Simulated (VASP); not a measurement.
# MgSe: single point with LDA

MgSe:

```xyz
4
Lattice="4.1345 0.0000 0.0000 -2.0672 3.5806 0.0000 0.0000 0.0000 6.8363" Properties=species:S:1:pos:R:3 pbc="T T T"
Mg    2.0672    1.1935    3.3002
Mg    0.0000    2.3870    6.7183
Se    2.0672    1.1935    5.9963
Se    0.0000    2.3870    2.5781
```

- Program: VASP 6.6.1
- Task: single point
- Functional: LDA
- Potentials or basis: VASP PAW LDA potentials, release 64 (Mg, Se)
- Cutoff: 600 eV
- k mesh: 6 × 6 × 4
- Occupations: methfessel-paxton, width 0.05 eV
- Spin: no spin polarisation
- Dipole correction: no
- Further INCAR settings: ALGO = Normal; EDIFF = 1e-06; NBANDS = 16

```
Pressure               : 0.3 GPa
Largest force          : 0.539 eV/Å
Band gap on the k mesh : 2.47 eV
```

Forces in eV/Å, atoms in the order of the input:
```
Mg   0.000  0.000  0.539
Mg   0.000  0.000  0.539
Se   0.000  0.000 -0.539
Se   0.000  0.000 -0.539
```

Stress tensor (GPa, compression positive):
```
 2.03  0.00  0.00
 0.00  2.03  0.00
 0.00  0.00 -3.10
```

Levels at points of the mesh, in eV from the valence-band top:
```tsv
k point	band 4	band 5	band 6	band 7	band 8	band 9	band 10	band 11	band 12	band 13
(0.00, 0.00, 0.00)	-0.64	-0.64	-0.23	-0.23	0.00	2.47	3.80	6.69	6.69	6.98
(0.50, 0.00, 0.00)	-2.91	-2.00	-1.40	-0.99	-0.66	3.94	4.41	4.96	6.90	7.57
(0.00, 0.00, 0.50)	-2.15	-0.44	-0.44	-0.44	-0.44	4.06	4.06	6.80	6.80	6.89
(0.50, 0.00, 0.50)	-3.46	-1.06	-1.06	-0.94	-0.94	3.80	3.80	5.27	5.27	8.57
```

Wall time 25 s on 1 thread of Intel(R) Xeon(R) Platinum 8375C CPU @ 2.90GHz (Ice Lake), on a shared host, peak memory 0.21 GiB.

Caveat: the stress differs along the axes, from -3 to 2 GPa.
